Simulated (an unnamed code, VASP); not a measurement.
# Ba: VASP beside the unnamed code

INCAR

```
SYSTEM = Ba
  ALGO = Normal
  EDIFF = 1E-6
  ENCUT = 500
  GGA_COMPAT = .FALSE.
  ISIF = 2
  ISMEAR = -1
  LASPH = .TRUE.
  LCHARG = .FALSE.
  LREAL = .FALSE.
  LWAVE = .FALSE.
  NBANDS = 11
  NELM = 120
  PREC = Accurate
  SIGMA = 0.0544
```

Contents of KPOINTS:

```
k-points
0
G
  8 8 8
  0 0 0
```

POSCAR

```
Ba
1.0
    0.0000000000      3.2326650028      3.2326650028
    3.2326650028      0.0000000000      3.2326650028
    3.2326650028      3.2326650028      0.0000000000
Ba
1
Direct
    0.0000000000      0.0000000000      0.0000000000
```

Input for the unnamed code:

```yaml
crystal:
  lattice:
    - [0.0, 3.2326650028, 3.2326650028]
    - [3.2326650028, 0.0, 3.2326650028]
    - [3.2326650028, 3.2326650028, 0.0]
  atoms:
    - { symbol: Ba, position: [0.0, 0.0, 0.0] }
kpoints:
  mp_grid: { grid: [8, 8, 8] }
scf:
  occupations: { method: fermi_dirac, width: 0.0544 }
hamiltonian:
  xc: lda
  pseudopotentials: { kind: all_electron, lapw: { basis_error: 0.001 } }
output:
  forces: true
  stress: true
  eigenvalues: true
  eigenstates:
    nscf_kmesh: { grid: [12, 12, 12] }
    de_dk: true
    e_range: [-14, 14]
  optics:
    e_range: [0, 30]
    de: 0.2
    sigma: 0.15
    bands: { spectra_wanted_up_to: 30 }
    nscf_kmesh: { grid: [12, 12, 12] }
    drude_damping: 0.19
checkpoint:
  write: ck
  write_wavefunctions: false
```

Alike in both runs: task single point; functional LDA; k mesh 8 × 8 × 8; occupations fermi-dirac, width 0.0544 eV; no spin polarisation.

|  | VASP | unnamed code |
| --- | --- | --- |
| version | VASP 6.6.1 | unnamed code |
| potentials or method | VASP PAW LDA potentials, release 64 (Ba_sv), cutoff 500 eV | all-electron LAPW, scalar-relativistic |

|  | VASP | unnamed code | unnamed code less VASP |
| --- | --- | --- | --- |
| pressure (GPa) | -1.6 | -1.6 | -0.05 |

LDA's correlation is that of Perdew and Zunger in VASP and of Perdew and Wang (1992) in the unnamed code. The unnamed code ran all-electron here, and VASP with PAW potentials. The unnamed code's warnings: optics on partly filled bands.

Spin-orbit coupling is off throughout.

How long it took:

- unnamed code: 12 s of wall time on 1 thread of an Intel Xeon 6975P-C (Granite Rapids), started by `dft run input.yaml --threads 1 --pin off --max-ram 3072MiB --backend cpu --events-out ev --progress --plain --runs-dir out`.

Each time is that of a single run on a host shared with other jobs, which can slow it. A time includes anything else that the run computed. The unnamed code was a development build. These times show the scale of the cost.
